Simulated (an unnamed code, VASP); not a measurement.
# Zn in VASP and in the unnamed code

INCAR

```
SYSTEM = Zn
  PREC = Accurate
  ENCUT = 520
  EDIFF = 1E-6
  ISMEAR = -1
  SIGMA = 0.1
  LREAL = .FALSE.
  LASPH = .TRUE.
  NELM = 80
  ALGO = Normal
  ISIF = 2
  LWAVE = .FALSE.
  LCHARG = .FALSE.
  NBANDS = 12
```

The input KPOINTS:

```
Automatic mesh
0
G
  14 14 14
  0 0 0
```

Contents of POSCAR:

```
Zn
1.0
    2.5225912199      0.0000000000      0.0000000000
    0.0000000000      2.5225912199      0.0000000000
    0.0000000000      0.0000000000      2.5225912199
Zn
1
Direct
    0.0000000000      0.0000000000      0.0000000000
```

Input for the unnamed code:

```yaml
crystal:
  lattice:
    - [2.5225912199, 0.0, 0.0]
    - [0.0, 2.5225912199, 0.0]
    - [0.0, 0.0, 2.5225912199]
  atoms:
    - { symbol: Zn, position: [0.0, 0.0, 0.0] }
hamiltonian:
  xc: lda
  pseudopotentials:
    kind: paw
    paw:
      Zn: "pseudopotentials/Zn.paw"
basis:
  ecutwfc: 420
  fft_grid_basis: typed
kpoints:
  mp_grid: { grid: [14, 14, 14], shift: [0, 0, 0] }
magnetization:
  spin_polarized: false
scf:
  occupations: { method: fermi_dirac, width: 0.1 }
  lower_state_search: "off"
output:
  stress: true
  write_density: true
  write_potential: true
  elf: true
  volumetric_format: npy
```

Alike in both runs: task single point; functional LDA; k mesh 14 × 14 × 14; occupations fermi-dirac, width 0.1 eV; no spin polarisation.

|  | VASP | unnamed code |
| --- | --- | --- |
| version | VASP 6.6.1 | unnamed code |
| potentials or method | VASP PAW LDA potentials, release 64 (Zn), cutoff 520 eV | plane waves (420 eV) with PAW, scalar-relativistic |
| valence electrons in the cell | 12 | 12 |

The unnamed code gave:

```
pressure (GPa) : 0.2
```

Estimate VASP's values.

pressure (GPa): 0.7.

LDA's correlation is that of Perdew and Zunger in VASP and of Perdew and Wang (1992) in the unnamed code.

Time and hardware:

- unnamed code: 0.98 s of wall time on 2 threads of an Intel Xeon Platinum 8375C (Ice Lake).

Each time is that of a single run on a host shared with other jobs, which can slow it. A time includes anything else that the run computed. The unnamed code was a development build. These times show the scale of the cost.
